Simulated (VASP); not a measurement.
# BeSi64 (a cell with a defect) in VASP: single point with PBEsol

Aim: the single point of BeSi64 (a cell with a defect) with PBEsol.

Program: VASP 6.6.1. These are calculated values, not measurements. Logs are shortened: lines on timing, memory, paths and dates and some standing lists are left out, and cuts for length are marked.

## Step 1: The cell of the first run

The cell holds a defect, 65 atoms: a = 10.866 Å, b = 10.866 Å, c = 10.866 Å, α = 90.00°, β = 90.00°, γ = 90.00°.

## Step 2: Single point, PBEsol

INCAR reads:

```
PREC = Accurate
ENCUT = 520
EDIFF = 1E-6
ISMEAR = -1
SIGMA = 0.05
LREAL = Auto
LASPH = True
NELM = 120
ALGO = Normal
ISIF = 2
LWAVE = False
LCHARG = False
GGA = PS
NBANDS = 167
GGA_COMPAT = False
```

KPOINTS reads:

```
regular mesh
0
Gamma
  1 1 1
```

POSCAR reads:

```
BeSi64
1.0
   10.8655790000      0.0000000000      0.0000000000
    0.0000000000     10.8655790000      0.0000000000
    0.0000000000      0.0000000000     10.8655790000
Si Be
64 1
Direct
    0.0012360000      0.0011380000      0.0011690000
    0.0011280000      0.0010470000      0.5012130000
    0.0010870000      0.5013410000      0.0009030000
    0.9993470000      0.5008580000      0.5008600000
    0.5014290000      0.0010000000      0.0008980000
    0.5009660000      0.9992220000      0.5008660000
    0.5009090000      0.5008070000      0.9992890000
    0.3986040000      0.3985170000      0.3985010000
    0.1264710000      0.1263710000      0.1264320000
    0.1239830000      0.1239160000      0.6305310000
    0.1239680000      0.6304730000      0.1237910000
    0.1248900000      0.6260440000      0.6260590000
    0.6305610000      0.1239000000      0.1237840000
    0.6261380000      0.1247860000      0.6260640000
    0.6260990000      0.6260060000      0.1248670000
    0.6251890000      0.6251040000      0.6251610000
    0.2513820000      0.2512860000      0.0012650000
    0.2493360000      0.2492160000      0.5055110000
    0.2516580000      0.7522730000      0.0003490000
    0.2509800000      0.7505990000      0.5021310000
    0.7523740000      0.2515680000      0.0003440000
    0.7506870000      0.2508900000      0.5021320000
    0.7515280000      0.7514330000      0.0009410000
    0.7512670000      0.7511740000      0.5032010000
    0.3770010000      0.3769130000      0.1263200000
    0.3799440000      0.3798480000      0.6268560000
    0.3769970000      0.8763880000      0.1269330000
    0.3768100000      0.8753390000      0.6275070000
    0.8764790000      0.3769020000      0.1269390000
    0.8754240000      0.3767290000      0.6274980000
    0.8764470000      0.8763570000      0.1264900000
    0.8765810000      0.8764870000      0.6262570000
    0.2514500000      0.0012240000      0.2512980000
    0.2515840000      0.0004680000      0.7522170000
    0.2491760000      0.5056810000      0.2492130000
    0.2510260000      0.5021090000      0.7505660000
    0.7522980000      0.0004620000      0.2514760000
    0.7515610000      0.0009250000      0.7514680000
    0.7506910000      0.5021210000      0.2509450000
    0.7512440000      0.5032510000      0.7511650000
    0.3771660000      0.1261030000      0.3769670000
    0.3769440000      0.1269620000      0.8763750000
    0.3799150000      0.6268830000      0.3798710000
    0.3768730000      0.6273700000      0.8753990000
    0.8764620000      0.1269320000      0.3768900000
    0.8765000000      0.1263660000      0.8764340000
    0.8754860000      0.6274550000      0.3767870000
    0.8766080000      0.6261710000      0.8765650000
    0.0013310000      0.2513520000      0.2512920000
    0.0005430000      0.2515080000      0.7522290000
    0.0005410000      0.7522060000      0.2514880000
    0.0010180000      0.7514640000      0.7514640000
    0.5057610000      0.2490740000      0.2492410000
    0.5022030000      0.2509310000      0.7505630000
    0.5022180000      0.7506020000      0.2509360000
    0.5033330000      0.7511510000      0.7511740000
    0.1262280000      0.3770680000      0.3769510000
    0.1270520000      0.3768560000      0.8763770000
    0.1270170000      0.8763740000      0.3768930000
    0.1264590000      0.8764090000      0.8764270000
    0.6269670000      0.3798240000      0.3798790000
    0.6274700000      0.3767840000      0.8753900000
    0.6275630000      0.8753960000      0.3767780000
    0.6262630000      0.8765180000      0.8765630000
    0.5109900000      0.5109120000      0.5108090000
```

Potentials or basis: VASP PAW PBE potentials, release 64 (Si, Be).

Run with:

```sh
> cat potpaw_PBE.64/Si/POTCAR potpaw_PBE.64/Be/POTCAR > POTCAR
> mpirun -np 1 vasp_gam > vasp.out
```

OUTCAR:

```text
PREC = Accurate
   ENCUT = 520
   EDIFF = 1E-6
   ISMEAR = -1
   LREAL = Auto
   LASPH = True
   NELM = 120
   ISIF = 2
   GGA = PS

 ion  position               nearest neighbor table
   1  0.001  0.001  0.001-  60 2.35  46 2.35  31 2.35   9 2.36
   2  0.001  0.001  0.501-  32 2.35  45 2.35  59 2.35  10 2.35
   3  0.001  0.501  0.001-  48 2.34  58 2.35  11 2.35  29 2.35
   4  0.999  0.501  0.501-  47 2.35  57 2.35  30 2.35  12 2.36
   5  0.501  0.001  0.001-  64 2.34  42 2.35  13 2.35  27 2.35
   6  0.501  0.999  0.501-  63 2.35  41 2.35  28 2.35  14 2.36
   7  0.501  0.501  0.999-  62 2.35  44 2.35  25 2.35  15 2.36
   8  0.399  0.399  0.399-  65 2.11  26 2.50  61 2.50  43 2.50  18 2.57  53 2.57  35 2.57  25 2.98
                            57 2.98  41 2.98
   9  0.126  0.126  0.126-  49 2.35  33 2.35  17 2.35   1 2.36
  10  0.124  0.124  0.631-  50 2.34  34 2.34   2 2.35  18 2.36
  11  0.124  0.630  0.124-  51 2.34  19 2.34   3 2.35  35 2.36
  12  0.125  0.626  0.626-  20 2.35  36 2.35  52 2.35   4 2.36
  13  0.631  0.124  0.124-  37 2.34  21 2.34   5 2.35  53 2.36
  14  0.626  0.125  0.626-  54 2.35  22 2.35  38 2.35   6 2.36
  15  0.626  0.626  0.125-  55 2.35  39 2.35  23 2.35   7 2.36
  16  0.625  0.625  0.625-  65 2.15  40 2.35  56 2.35  24 2.35
  17  0.251  0.251  0.001-  42 2.35  58 2.35   9 2.35  25 2.36
  18  0.249  0.249  0.506-  10 2.36  41 2.38  57 2.38  26 2.40   8 2.57
  19  0.252  0.752  0.000-  11 2.34  60 2.34  44 2.35  27 2.36
  20  0.251  0.751  0.502-  12 2.35  59 2.35  43 2.35  28 2.36
  21  0.752  0.252  0.000-  13 2.34  46 2.34  62 2.35  29 2.36
  22  0.751  0.251  0.502-  14 2.35  45 2.35  61 2.35  30 2.36
  23  0.752  0.751  0.001-  48 2.35  64 2.35  15 2.35  31 2.35
  24  0.751  0.751  0.503-  32 2.34  16 2.35  63 2.35  47 2.35
  25  0.377  0.377  0.126-   7 2.35  17 2.36  35 2.38  53 2.38   8 2.98
[... 26 lines left out ...]
  52  0.001  0.751  0.751-  32 2.35  12 2.35  48 2.35  60 2.35
  53  0.506  0.249  0.249-  13 2.36  41 2.38  25 2.38  61 2.40   8 2.57
  54  0.502  0.251  0.751-  14 2.35  26 2.35  42 2.35  62 2.36
  55  0.502  0.751  0.251-  15 2.35  27 2.35  43 2.35  63 2.36
  56  0.503  0.751  0.751-  64 2.34  16 2.35  28 2.35  44 2.35
  57  0.126  0.377  0.377-   4 2.35  49 2.36  35 2.38  18 2.38   8 2.98
  58  0.127  0.377  0.876-  17 2.35   3 2.35  36 2.35  50 2.36
  59  0.127  0.876  0.377-  33 2.35   2 2.35  20 2.35  51 2.36
  60  0.126  0.876  0.876-  19 2.34  34 2.34   1 2.35  52 2.35
  61  0.627  0.380  0.380-  22 2.35  39 2.35  65 2.38  53 2.40   8 2.50
  62  0.627  0.377  0.875-  40 2.35   7 2.35  21 2.35  54 2.36
  63  0.628  0.875  0.377-  24 2.35   6 2.35  37 2.35  55 2.36
  64  0.626  0.877  0.877-   5 2.34  56 2.34  23 2.35  38 2.35
  65  0.511  0.511  0.511-   8 2.11  16 2.15  43 2.37  61 2.38  26 2.38

  LATTYP: Found a simple cubic cell.
 ALAT       =    10.8655790000
[... 243 lines left out ...]
   POTIM  = 0.5000    time-step for ionic-motion
   TEBEG  =    0.0;   TEEND  =   0.0 temperature during run
   PSTRESS=    0.0 pullay stress
   NELECT =     258.0000    total number of electrons
   NUPDOWN=      -1.0000    fix difference up-down
   EMIN   =  10.00;   EMAX   =-10.00  energy-range for DOS
   EFERMI =   0.00;   METHOD = LEGACY
   ISMEAR =    -1;   SIGMA  =   0.05  broadening in eV -4-tet -1-fermi 0-gaus
   EFERMI_NEDOS =   21; number of points for ismear=-14 and -15
   IALGO  =     38    algorithm
   IMIX   =      4    mixing-type and parameters
     AMIX     =   0.40;   BMIX     =  1.00
     AMIX_MAG =   1.60;   BMIX_MAG =  1.00
  volume/ion in A,a.u.               =      19.74       133.18
  Fermi-wavevector in a.u.,A,eV,Ry     =   0.959169  1.812567 12.517434  0.920005
  Thomas-Fermi vector in A             =   2.088341
   LORBIT       =      0    0 simple, 1 ext, 2 COOP (PROOUT), +10 PAW based schemes
   GGA     = PS    functional components
   LHFCALC =     F    Hartree Fock is set to
   AEXX    =    0.0000 exact exchange contribution
   IVDW    =     0    specifies the selected vdW correction
   LEPSILON=     F    determine dielectric tensor
   LRPA    =     F    only Hartree local field effects (RPA)
 non-spin polarized calculation
  energy-cutoff  :      520.00
  volume of cell :     1282.80
 maximum number of plane-waves:     17253
 NGX is ok and might be reduce to    84

 number of electron     257.9999992 magnetization

 Free energy of the ion-electron system (eV)
  ---------------------------------------------------
  ext. energy  EPLUGINS =         0.00000000
  ---------------------------------------------------
  free energy    TOTEN  =      -362.89047323 eV

  energy without entropy =     -362.85790164  energy(sigma->0) =     -362.87418743

 E-fermi :   6.1040     XC(G=0):  -9.5642

 val. band max:        5.9070856498   @ k =   0.0000   0.0000   0.0000
 cond. band min:       6.3164499724   @ k =   0.0000   0.0000   0.0000
 fundamental gap:      0.4093643226
 Fermi energy:         6.1039770468

 k-point     1 :       0.0000    0.0000    0.0000
  band No.  band energies     occupation
      1      -6.3147      2.00000
      2      -5.6124      2.00000
      3      -5.0738      2.00000
      4      -5.0725      2.00000
      5      -5.0155      2.00000
      6      -5.0154      2.00000
[... 133 lines left out ...]
    140       6.9039      0.00000
    141       7.2181      0.00000
 [bands above 141 left out]

------------------------ aborting loop because EDIFF is reached ----------------------------------------

  FORCE on cell =-STRESS in cart. coord.  units (eV):
  Direction    XX          YY          ZZ          XY          YZ          ZX
  --------------------------------------------------------------------------------------
  -------------------------------------------------------------------------------------
  Total        9.0786427      9.0777727      9.0792314     -0.4030232     -0.2128380     -0.2220099
  in kB       11.3389512     11.3378645     11.3396865     -0.5033639     -0.2658282     -0.2772836
  external PRESSURE =      11.3388341 kB  Pullay stress =       0.0000000 kB

 VOLUME and BASIS-vectors are now :
 -----------------------------------------------------------------------------
  energy-cutoff  :      520.00
  volume of cell :     1282.80
      direct lattice vectors                 reciprocal lattice vectors
    10.865579000  0.000000000  0.000000000     0.092033752  0.000000000  0.000000000
     0.000000000 10.865579000  0.000000000     0.000000000  0.092033752  0.000000000
     0.000000000  0.000000000 10.865579000     0.000000000  0.000000000  0.092033752

 POSITION                                       TOTAL-FORCE (eV/Angst)
 -----------------------------------------------------------------------------------
      0.01343      0.01237      0.01270        -0.016657     -0.015530     -0.002589
      0.01226      0.01138      5.44597        -0.055475     -0.056046      0.068216
      0.01181      5.44736      0.00981        -0.046484      0.036808     -0.037197
     10.85848      5.44211      5.44213        -0.014059      0.023304      0.033173
      5.44832      0.01087      0.00976         0.036947     -0.045578     -0.037191
      5.44329     10.85713      5.44220         0.022454     -0.013161      0.033285
[... 57 lines left out ...]
      6.80471      9.52388      9.52436         0.006920     -0.013066     -0.019483
      5.55220      5.55135      5.55024        -0.333213     -0.333744     -0.328090
 -----------------------------------------------------------------------------------
    total drift:                               -0.002956      0.000321      0.004256

  FREE ENERGIE OF THE ION-ELECTRON SYSTEM (eV)
  ---------------------------------------------------
  free  energy   TOTEN  =      -362.8904732319 eV

  energy  without entropy=     -362.8579016361  energy(sigma->0) =     -362.87418743
```

Wall time 5.3 min (1 thread of Intel Xeon 8481C, shared host); peak memory 1 GiB.

What came out:

* Free energy: -362.8905 eV
* Pressure: 1.1 GPa
* Largest force: 0.575 eV/Å

Forces in eV/Å, atoms in the order of the input:
```
Si  -0.017 -0.016 -0.003
Si  -0.055 -0.056  0.068
Si  -0.046  0.037 -0.037
Si  -0.014  0.023  0.033
Si   0.037 -0.046 -0.037
Si   0.022 -0.013  0.033
Si   0.022  0.022  0.003
Si   0.306  0.307  0.305
Si  -0.091 -0.093 -0.095
Si  -0.115 -0.116 -0.111
Si  -0.115 -0.086 -0.118
Si  -0.078 -0.051 -0.050
Si  -0.086 -0.116 -0.118
Si  -0.051 -0.078 -0.052
Si  -0.048 -0.049 -0.084
Si   0.131  0.132  0.117
Si   0.083  0.085 -0.027
Si   0.134  0.136 -0.106
Si   0.113  0.116  0.002
Si   0.086  0.098  0.039
Si   0.114  0.114  0.002
Si   0.098  0.086  0.039
Si   0.053  0.053  0.015
Si   0.030  0.029  0.049
Si  -0.059 -0.061  0.007
Si  -0.048 -0.048 -0.198
Si  -0.061 -0.031 -0.023
Si  -0.055 -0.010 -0.048
Si  -0.030 -0.061 -0.024
Si  -0.009 -0.056 -0.047
Si  -0.005 -0.006 -0.024
Si   0.000  0.000 -0.017
Si   0.079 -0.031  0.087
Si   0.115 -0.012  0.128
Si   0.151 -0.114  0.139
Si   0.084  0.036  0.101
Si   0.120 -0.006  0.120
Si   0.051  0.008  0.059
Si   0.099  0.035  0.086
Si   0.031  0.038  0.038
Si  -0.074  0.016 -0.063
Si  -0.062 -0.018 -0.035
Si  -0.051 -0.191 -0.054
Si  -0.059 -0.034 -0.020
Si  -0.031 -0.013 -0.072
Si  -0.005 -0.010 -0.016
Si  -0.014 -0.042 -0.063
Si  -0.013  0.007 -0.020
Si  -0.032  0.080  0.088
Si  -0.012  0.116  0.127
Si  -0.006  0.120  0.120
Si   0.009  0.051  0.059
Si  -0.114  0.152  0.137
Si   0.036  0.084  0.102
Si   0.035  0.100  0.088
Si   0.037  0.031  0.039
Si   0.016 -0.075 -0.063
Si  -0.018 -0.062 -0.034
Si  -0.013 -0.032 -0.072
Si  -0.009 -0.007 -0.016
Si  -0.190 -0.051 -0.054
Si  -0.035 -0.060 -0.020
Si  -0.043 -0.015 -0.064
Si   0.007 -0.013 -0.019
Be  -0.333 -0.334 -0.328
```

Stress tensor (GPa, compression positive):
```
 1.13 -0.05 -0.03
-0.05  1.13 -0.03
-0.03 -0.03  1.13
```

Caveat: the k points lie up to 0.58 Å⁻¹ apart; the PAW data sets were made with another functional, which shifts forces and pressure a little.
